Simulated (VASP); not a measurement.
Write the native input for VASP 6.6.1 that does the following.

- Task: single point
- Functional: LDA
- Potentials or basis: VASP PAW LDA potentials, release 64 (H)
- Cutoff: 400 eV
- k mesh: 1 × 1 × 1
- Occupations: gaussian, width 0.01 eV
- Spin: no spin polarisation
- Dipole correction: no
- Further INCAR settings: ALGO = Normal; EDIFF = 1e-06; NBANDS = 8; NELMDL = -8

The structure of H2 lies in POSCAR:

```
H
1.0
   12.0000000000      0.0000000000      0.0000000000
    0.0000000000     12.2000000000      0.0000000000
    0.0000000000      0.0000000000     12.4000000000
H
2
Direct
    0.5000000000      0.5000000000      0.4691464045
    0.5000000000      0.5000000000      0.5308535955
```

One way to write it, as run:

INCAR

```
  PREC = Accurate
  ENCUT = 400
  EDIFF = 1E-6
  ISMEAR = 0
  SIGMA = 0.01
  LREAL = F
  LASPH = T
  NELM = 120
  ALGO = Normal
  ISIF = 2
  LWAVE = F
  LCHARG = T
  GGA = CA
  LELF = T
  LVHAR = T
  NBANDS = 8
  GGA_COMPAT = F
  NELMDL = -8
```

KPOINTS

```
regular mesh
0
Gamma
  1 1 1
```

Potentials or basis: VASP PAW LDA potentials, release 64 (H).

The run is started by

```bash
$ cat potpaw_LDA.64/H/POTCAR > POTCAR
$ mpirun -np 1 vasp_gam > vasp.out
```

Results of the run:

- Largest force: 0.045 eV/Å
- Gap between the frontier levels: 10.04 eV

It took 55 s on 1 thread of Intel Xeon 8481C, on a shared host, peak memory 0.55 GiB.
